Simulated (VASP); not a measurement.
Here is a VASP 6.6.1 calculation.

Contents of INCAR:

```
ALGO = Normal
EDIFF = 1E-7
ENCUT = 520
GGA = CA
ISIF = 2
ISMEAR = -1
LASPH = True
LCHARG = False
LREAL = False
LWAVE = False
NBANDS = 16
NELM = 100
PREC = Accurate
SIGMA = 0.1
```

Contents of KPOINTS:

```
k-points
0
Gamma
  25 25 13
```

Contents of POSCAR:

```
Co
1.0
    2.3995686430      0.0000000000      0.0000000000
   -1.1997843215      2.0780874030      0.0000000000
    0.0000000000      0.0000000000      3.8656883379
Co
2
Direct
    0.3333333333      0.6666666667      0.2500000000
    0.6666666667      0.3333333333      0.7500000000
```

Potentials or basis: VASP PAW LDA potentials, release 64 (Co).

The run is started by

```sh
$ cat potpaw_LDA.64/Co/POTCAR > POTCAR
$ mpirun -np 1 vasp_std > vasp.out
```

Estimate the pressure.

-0.9 GPa.

Predict the band gap on the k mesh.

zero (bands 9 and 10 overlap by 1.72 eV).

Stress tensor (GPa, compression positive):
```
-0.87  0.00  0.00
 0.00 -0.87  0.00
 0.00  0.00 -0.97
```

Caveat: the run has no spin polarisation. Spin polarisation is off, so any magnetic state and its effect on volume and gap are missing.

The LDA single point behind this (2 atoms in its input) took 2.8 min on one MPI rank of AMD EPYC 7R13. The host was shared with other jobs.
